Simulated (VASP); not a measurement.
# As in VASP: notebook

The runs below take As through single point, with PBE.

Program: VASP 6.6.1. These are calculated values, not measurements. Logs are shortened: lines on timing, memory, paths and dates and some standing lists are left out, and cuts for length are marked.

## Step 1: The cell of the first run

The cell holds a slab with vacuum, 2 atoms: a = 3.646 Å, b = 3.646 Å, c = 26.416 Å, α = 90.00°, β = 90.00°, γ = 120.00°.

## Step 2: Single point, PBE (strain +2.0%)

File INCAR:

```
SYSTEM = As
  PREC = Accurate
  ENCUT = 520
  EDIFF = 1E-6
  ISMEAR = -1
  SIGMA = 0.02
  LREAL = .FALSE.
  LASPH = .TRUE.
  NELM = 60
  ALGO = Normal
  ISIF = 2
  LWAVE = .FALSE.
  LCHARG = .FALSE.
  LDIPOL = .TRUE.
  IDIPOL = 3
  DIPOL = 0.5 0.5 0.347
  GGA = PE
  NBANDS = 12
```

File KPOINTS:

```
regular mesh
0
G
  12 12 1
  0 0 0
```

File POSCAR:

```
As
1.0
    3.6463993912      0.0000000000      0.0000000000
   -1.8231996956      3.1578745052      0.0000000000
    0.0000000000      0.0000000000     26.4156438000
As
2
Direct
    0.3333333333      0.6666666667      0.3209572418
    0.6666666667      0.3333333333      0.3721101708
```

Potentials or basis: VASP PAW PBE potentials, release 64 (As).

Started as:

```bash
cat potpaw_PBE.64/As/POTCAR > POTCAR
mpirun -np 1 vasp_std > vasp.out
```

OUTCAR:

```text
SYSTEM = As
   PREC = Accurate
   ENCUT = 520
   EDIFF = 1E-6
   ISMEAR = -1
   LREAL = .FALSE.
   LASPH = .TRUE.
   NELM = 60
   ISIF = 2
   GGA = PE

 ion  position               nearest neighbor table
   1  0.333  0.667  0.321-   2 2.50   2 2.50   2 2.50
   2  0.667  0.333  0.372-   1 2.50   1 2.50   1 2.50

  LATTYP: Found a hexagonal cell.
 ALAT       =     3.6463993912
 C/A-ratio  =     7.2443089651

  Lattice vectors:

 A1 = (   3.6463993912,   0.0000000000,   0.0000000000)
 A2 = (  -1.8231996956,   3.1578745052,   0.0000000000)
 A3 = (   0.0000000000,   0.0000000000,  26.4156438000)

Analysis of symmetry for initial positions (statically):
=====================================================================
 Subroutine PRICEL returns:
 Original cell was already a primitive cell.

 Routine SETGRP: Setting up the symmetry group for a
 hexagonal supercell.

 Subroutine GETGRP returns: Found 12 space group operations
 (whereof  6 operations were pure point group operations)
 out of a pool of 24 trial point group operations.

The static configuration has the point symmetry C_3v.
 The point group associated with its full space group is D_3d.

Analysis of symmetry for dynamics (positions and initial velocities):
=====================================================================
 Subroutine PRICEL returns:
 Original cell was already a primitive cell.

 Routine SETGRP: Setting up the symmetry group for a
 hexagonal supercell.

 Subroutine GETGRP returns: Found 12 space group operations
 (whereof  6 operations were pure point group operations)
 out of a pool of 24 trial point group operations.

The dynamic configuration has the point symmetry C_3v.
 The point group associated with its full space group is D_3d.

 Subroutine INISYM returns: Found 12 space group operations
 (whereof  6 operations are pure point group operations),
 and found     1 'primitive' translations

----------------------------------------------------------------------------------------

                                     Primitive cell

  volume of cell :     304.1727

  direct lattice vectors                    reciprocal lattice vectors
     3.646399391  0.000000000  0.000000000     0.274243135  0.158334348  0.000000000
    -1.823199696  3.157874505  0.000000000     0.000000000  0.316668695  0.000000000
     0.000000000  0.000000000 26.415643800     0.000000000  0.000000000  0.037856355

  length of vectors
     3.646399391  3.646399391 26.415643800     0.316668695  0.316668695  0.037856355

  position of ions in fractional coordinates (direct lattice)
     0.333333333  0.666666667  0.320957242
     0.666666667  0.333333333  0.372110171

  ion indices of the primitive-cell ions
   primitive index   ion index
                 1           1
                 2           2

----------------------------------------------------------------------------------------

 KPOINTS: regular mesh

Automatic generation of k-mesh.
 Grid dimensions read from file:
 generate k-points for:   12   12    1

 Generating k-lattice:

  Cartesian coordinates                     Fractional coordinates (reciprocal lattice)
     0.022853595  0.013194529  0.000000000     0.083333333  0.000000000  0.000000000
     0.000000000  0.026389058  0.000000000     0.000000000  0.083333333  0.000000000
     0.000000000  0.000000000  0.037856355     0.000000000  0.000000000  1.000000000

  Length of vectors
     0.026389058  0.026389058  0.037856355

  Shift w.r.t. Gamma in fractional coordinates (k-lattice)
     0.000000000  0.000000000  0.000000000

 Subroutine IBZKPT returns following result:
 ===========================================

 Found     19 irreducible k-points:

 Following reciprocal coordinates:
            Coordinates               Weight
  0.000000  0.000000  0.000000      1.000000
  0.083333  0.000000  0.000000      6.000000
  0.166667  0.000000  0.000000      6.000000
  0.250000 -0.000000  0.000000      6.000000
  0.333333  0.000000  0.000000      6.000000
  0.416667  0.000000  0.000000      6.000000
[... 11 lines left out ...]
  0.333333  0.250000  0.000000     12.000000
  0.333333  0.333333  0.000000      2.000000
   k-points           NKPTS =     19   k-points in BZ     NKDIM =     19   number of bands    NBANDS=     12
   number of dos      NEDOS =    301   number of ions     NIONS =      2
   total plane-waves  NPLWV = 153664
   dimension x,y,z NGX =    28 NGY =   28 NGZ =  196
   dimension x,y,z NGXF=    56 NGYF=   56 NGZF=  392
   ions per type =               2
   NGX,Y,Z   is equivalent  to a cutoff of  12.77, 12.77, 12.34 a.u.
   NGXF,Y,Z  is equivalent  to a cutoff of  25.53, 25.53, 24.67 a.u.
 SYSTEM =  As
   PREC   = accura    normal or accurate (medium, high low for compatibility)
   ISTART =      0    job   : 0-new  1-cont  2-samecut
   ICHARG =      2    charge: 1-file 2-atom 10-const
   ISPIN  =      1    spin polarized calculation?
   LNONCOLLINEAR =      F non collinear calculations
   LSORBIT =      F    spin-orbit coupling
   LASPH  =      T    aspherical Exc in radial PAW
   ENCUT  =  520.0 eV  38.22 Ry    6.18 a.u.   6.78  6.78 49.12*2*pi/ulx,y,z
   NELM   =     60;   NELMIN=  2; NELMDL= -5     # of ELM steps
   EDIFF  = 0.1E-05   stopping-criterion for ELM
   LREAL  =      F    real-space projection
   EDIFFG = 0.1E-04   stopping-criterion for IOM
   NSW    =      0    number of steps for IOM
   IBRION =     -1    ionic relax: 0-MD 1-quasi-New 2-CG
   NFREE  =      0    steps in history (QN), initial steepest desc. (CG)
   ISIF   =      2    stress and relaxation
   ISYM   =      2    0-nonsym 1-usesym 2-fastsym
   POTIM  = 0.5000    time-step for ionic-motion
   TEBEG  =    0.0;   TEEND  =   0.0 temperature during run
   PSTRESS=    0.0 pullay stress
   NELECT =      10.0000    total number of electrons
   NUPDOWN=      -1.0000    fix difference up-down
   EMIN   =  10.00;   EMAX   =-10.00  energy-range for DOS
   EFERMI =   0.00;   METHOD = LEGACY
   ISMEAR =    -1;   SIGMA  =   0.02  broadening in eV -4-tet -1-fermi 0-gaus
   EFERMI_NEDOS =   21; number of points for ismear=-14 and -15
   IALGO  =     38    algorithm
   IMIX   =      4    mixing-type and parameters
     AMIX     =   0.40;   BMIX     =  1.00
     AMIX_MAG =   1.60;   BMIX_MAG =  1.00
  volume/ion in A,a.u.               =     152.09      1026.33
  Fermi-wavevector in a.u.,A,eV,Ry     =   0.524447  0.991061  3.742206  0.275044
  Thomas-Fermi vector in A             =   1.544204
   LORBIT       =      0    0 simple, 1 ext, 2 COOP (PROOUT), +10 PAW based schemes
   GGA     = PE    functional components
   LHFCALC =     F    Hartree Fock is set to
   AEXX    =    0.0000 exact exchange contribution
   IVDW    =     0    specifies the selected vdW correction
   LEPSILON=     F    determine dielectric tensor
   LRPA    =     F    only Hartree local field effects (RPA)
 non-spin polarized calculation
  energy-cutoff  :      520.00
  volume of cell :      304.17
 maximum number of plane-waves:      8220
 NGX is ok and might be reduce to    28

 dipolmoment           0.000000      0.000000      0.000001 electrons x Angstroem

 number of electron      10.0000000 magnetization

 dipolmoment           0.000000      0.000000     -0.000001 electrons x Angstroem

 Free energy of the ion-electron system (eV)
  ---------------------------------------------------
  ext. energy  EPLUGINS =         0.00000000
  ---------------------------------------------------
  free energy    TOTEN  =        -9.32096600 eV

  energy without entropy =       -9.32096600  energy(sigma->0) =       -9.32096600

 E-fermi :  -3.7376     XC(G=0):  -1.9683

 val. band max:       -4.2389413354   @ k =   0.1667   0.0833   0.0000
 cond. band min:      -2.4223482760   @ k =   0.3333   0.0000   0.0000
 fundamental gap:      1.8165930594
 Fermi energy:        -3.7376052535

 k-point     1 :       0.0000    0.0000    0.0000
  band No.  band energies     occupation
      1     -17.4767      2.00000
      2     -11.0341      2.00000
      3      -4.3679      2.00000
      4      -4.2716      2.00000
      5      -4.2716      2.00000
      6      -2.4021      0.00000
      7      -0.6651      0.00000
      8      -0.6651      0.00000
      9       0.8827      0.00000
     10       1.1333      0.00000
     11       1.5478      0.00000
     12       1.8370      0.00000

 k-point     2 :       0.0833    0.0000    0.0000
  band No.  band energies     occupation
      1     -17.3872      2.00000
      2     -11.0343      2.00000
      3      -5.1321      2.00000
      4      -4.4673      2.00000
      5      -4.3306      2.00000
      6      -1.7419      0.00000
      7      -0.7786      0.00000
      8      -0.4500      0.00000
      9       0.9996      0.00000
     10       1.2393      0.00000
     11       1.6519      0.00000
     12       1.9429      0.00000

 k-point     3 :       0.1667    0.0000    0.0000
  band No.  band energies     occupation
      1     -17.1212      2.00000
      2     -11.0874      2.00000
      3      -6.3698      2.00000
      4      -4.9048      2.00000
      5      -4.2603      2.00000
      6      -1.8925      0.00000
      7      -0.1238      0.00000
      8      -0.0086      0.00000
      9       1.3114      0.00000
     10       1.5532      0.00000
     11       1.9567      0.00000
     12       2.2536      0.00000
[... 211 lines left out ...]
 k-point    18 :       0.3333    0.2500    0.0000
  band No.  band energies     occupation
      1     -14.6454      2.00000
      2     -13.4398      2.00000
      3      -8.1953      2.00000
      4      -6.4056      2.00000
      5      -5.4970      2.00000
      6      -1.6131      0.00000
      7       0.1669      0.00000
      8       0.6420      0.00000
      9       3.5748      0.00000
     10       4.2999      0.00000
     11       4.5164      0.00000
     12       4.8505      0.00000

 k-point    19 :       0.3333    0.3333    0.0000
  band No.  band energies     occupation
      1     -14.0314      2.00000
      2     -14.0314      2.00000
      3      -8.4182      2.00000
      4      -5.9330      2.00000
      5      -5.9330      2.00000
      6      -1.8422      0.00000
      7       0.6305      0.00000
      8       0.6305      0.00000
      9       4.0285      0.00000
     10       4.6453      0.00000
     11       4.6453      0.00000
     12       5.4589      0.00000

------------------------ aborting loop because EDIFF is reached ----------------------------------------

 vacuum level on the upper side and lower side of the slab       (xc-potential included)        -0.008        -0.008

  FORCE on cell =-STRESS in cart. coord.  units (eV):
  Direction    XX          YY          ZZ          XY          YZ          ZX
  --------------------------------------------------------------------------------------
  -------------------------------------------------------------------------------------
  Total       -0.2208537     -0.2208537      0.6032600      0.0000000     -0.0000000      0.0000000
  in kB       -1.1633086     -1.1633086      3.1775678      0.0000000     -0.0000000      0.0000000
  external PRESSURE =       0.2836502 kB  Pullay stress =       0.0000000 kB

 VOLUME and BASIS-vectors are now :
 -----------------------------------------------------------------------------
  energy-cutoff  :      520.00
  volume of cell :      304.17
      direct lattice vectors                 reciprocal lattice vectors
     3.646399391  0.000000000  0.000000000     0.274243135  0.158334348  0.000000000
    -1.823199696  3.157874505  0.000000000     0.000000000  0.316668695  0.000000000
     0.000000000  0.000000000 26.415643800     0.000000000  0.000000000  0.037856355

 POSITION                                       TOTAL-FORCE (eV/Angst)
 -----------------------------------------------------------------------------------
     -0.00000      2.10525      8.47829        -0.000000      0.000000     -0.447377
      1.82320      1.05262      9.82953         0.000000     -0.000000      0.447377
 -----------------------------------------------------------------------------------
    total drift:                               -0.000000      0.000000     -0.000008

  FREE ENERGIE OF THE ION-ELECTRON SYSTEM (eV)
  ---------------------------------------------------
  free  energy   TOTEN  =        -9.3209659989 eV

  energy  without entropy=       -9.3209659989  energy(sigma->0) =       -9.32096600

 vacuum level on the upper side and lower side of the slab         1.396         1.396
```

Run time: 56 s. Hardware: 1 thread of Intel Xeon 6975P-C (Granite Rapids), shared host; peak memory 0.4 GiB.

What came out:

| Item | Value |
| --- | --- |
| Free energy | -9.3210 eV |
| Largest force | 0.447 eV/Å |
| Band gap on the k mesh | 1.82 eV (least direct gap 1.87 eV) |

Forces in eV/Å, atoms in the order of the input:
```
As   0.000  0.000 -0.447
As   0.000  0.000  0.447
```

Levels at points of the mesh, in eV from the valence-band top:
```tsv
k point	band 2	band 3	band 4	band 5	band 6	band 7	band 8	band 9
(0.00, 0.00, 0.00)	-6.80	-0.13	-0.03	-0.03	1.84	3.57	3.57	5.12
(0.50, 0.00, 0.00)	-8.94	-3.10	-1.84	-1.24	2.06	3.54	4.76	6.60
```

Caveat: the cell differs from its parent crystal (strain +2.0%).

## Step 3: Single point, PBE (strain +3.0%)

File INCAR:

```
SYSTEM = As
PREC = Accurate
ENCUT = 520
EDIFF = 1E-6
ISMEAR = -1
SIGMA = 0.02
LREAL = .False.
LASPH = .True.
NELM = 100
ALGO = Normal
ISIF = 2
LWAVE = .False.
LCHARG = .True.
LDIPOL = .True.
IDIPOL = 3
DIPOL = 0.5 0.5 0.347
GGA = PE
LELF = .True.
LVHAR = .True.
LVACPOTAV = .True.
NBANDS = 12
```

File KPOINTS:

```
regular mesh
0
Gamma
  12 12 1
  0 0 0
```

File POSCAR:

```
As
1.0
    3.6821484049      0.0000000000      0.0000000000
   -1.8410742024      3.1888340591      0.0000000000
    0.0000000000      0.0000000000     26.4156438000
As
2
Direct
    0.3333333333      0.6666666667      0.3211101665
    0.6666666667      0.3333333333      0.3719572461
```

Potentials or basis: VASP PAW PBE potentials, release 64 (As).

Started as:

```bash
cat potpaw_PBE.64/As/POTCAR > POTCAR
mpirun -np 1 vasp_std > vasp.out
```

OUTCAR:

```text
SYSTEM = As
   PREC = Accurate
   ENCUT = 520
   EDIFF = 1E-6
   ISMEAR = -1
   LREAL = .False.
   LASPH = .True.
   NELM = 100
   ISIF = 2
   GGA = PE

 ion  position               nearest neighbor table
   1  0.333  0.667  0.321-   2 2.51   2 2.51   2 2.51
   2  0.667  0.333  0.372-   1 2.51   1 2.51   1 2.51

  LATTYP: Found a hexagonal cell.
 ALAT       =     3.6821484049
 C/A-ratio  =     7.1739758682

  Lattice vectors:

 A1 = (   3.6821484049,   0.0000000000,   0.0000000000)
[... 470 lines left out ...]

  FORCE on cell =-STRESS in cart. coord.  units (eV):
  Direction    XX          YY          ZZ          XY          YZ          ZX
  --------------------------------------------------------------------------------------
  -------------------------------------------------------------------------------------
  Total       -0.6341054     -0.6341054      0.5613388     -0.0000000      0.0000000     -0.0000000
  in kB       -3.2755004     -3.2755004      2.8996209     -0.0000000      0.0000000     -0.0000000
  external PRESSURE =      -1.2171266 kB  Pullay stress =       0.0000000 kB

 VOLUME and BASIS-vectors are now :
 -----------------------------------------------------------------------------
  energy-cutoff  :      520.00
  volume of cell :      310.17
      direct lattice vectors                 reciprocal lattice vectors
     3.682148405  0.000000000  0.000000000     0.271580580  0.156797121  0.000000000
    -1.841074202  3.188834059  0.000000000     0.000000000  0.313594242  0.000000000
     0.000000000  0.000000000 26.415643800     0.000000000  0.000000000  0.037856355

 POSITION                                       TOTAL-FORCE (eV/Angst)
 -----------------------------------------------------------------------------------
     -0.00000      2.12589      8.48233        -0.000000     -0.000000     -0.419004
      1.84107      1.06294      9.82549         0.000000      0.000000      0.419004
 -----------------------------------------------------------------------------------
    total drift:                               -0.000000      0.000000     -0.000010

  FREE ENERGIE OF THE ION-ELECTRON SYSTEM (eV)
  ---------------------------------------------------
  free  energy   TOTEN  =        -9.3091020305 eV

  energy  without entropy=       -9.3091020304  energy(sigma->0) =       -9.30910203

 vacuum level on the upper side and lower side of the slab         1.379         1.379
```

OSZICAR:

```text
N       E                     dE             d eps       ncg     rms          rms(c)
DAV:   1     0.642992321501E+02    0.64299E+02   -0.27234E+03   456   0.528E+02
DAV:   2    -0.222786336797E+01   -0.66527E+02   -0.59747E+02   712   0.854E+01
DAV:   3    -0.928002768527E+01   -0.70522E+01   -0.70387E+01   680   0.384E+01
DAV:   4    -0.936807336469E+01   -0.88046E-01   -0.88030E-01   592   0.509E+00
DAV:   5    -0.936870227622E+01   -0.62891E-03   -0.62891E-03   636   0.432E-01    0.323E+00
DAV:   6    -0.932962106903E+01    0.39081E-01   -0.19946E-02   560   0.708E-01    0.194E+00
DAV:   7    -0.930881831240E+01    0.20803E-01   -0.43562E-02   544   0.104E+00    0.124E-01
DAV:   8    -0.930893837797E+01   -0.12007E-03   -0.22354E-03   556   0.242E-01    0.566E-02
DAV:   9    -0.930892856307E+01    0.98149E-05   -0.26264E-04   624   0.870E-02    0.183E-02
DAV:  10    -0.930891844686E+01    0.10116E-04   -0.23160E-05   604   0.233E-02    0.897E-03
DAV:  11    -0.930894055004E+01   -0.22103E-04   -0.27789E-05   580   0.194E-02    0.567E-03
DAV:  12    -0.930902425550E+01   -0.83705E-04   -0.38438E-05   504   0.183E-02    0.570E-03
DAV:  13    -0.930904651790E+01   -0.22262E-04   -0.12308E-06   664   0.483E-03    0.177E-03
DAV:  14    -0.930907783618E+01   -0.31318E-04   -0.17295E-06   584   0.531E-03    0.227E-03
DAV:  15    -0.930909017543E+01   -0.12339E-04   -0.25864E-07   616   0.213E-03    0.699E-04
DAV:  16    -0.930909626581E+01   -0.60904E-05   -0.25648E-07   608   0.112E-03    0.842E-04
DAV:  17    -0.930910130622E+01   -0.50404E-05   -0.14266E-07   584   0.103E-03    0.251E-04
DAV:  18    -0.930910203049E+01   -0.72427E-06   -0.72624E-09   412   0.293E-04
   1 F= -.93091020E+01 E0= -.93091020E+01  d E =-.379923E-10
```

It took 84 s on 1 thread of Intel Xeon 6975P-C (Granite Rapids), shared host; peak memory 0.36 GiB.

Results:

* Free energy: -9.3091 eV
* Largest force: 0.419 eV/Å
* Band gap on the k mesh: 1.61 eV (least direct gap 1.71 eV)

Forces in eV/Å, atoms in the order of the input:
```
As   0.000  0.000 -0.419
As   0.000  0.000  0.419
```

Caveat: the cell differs from its parent crystal (strain +3.0%).
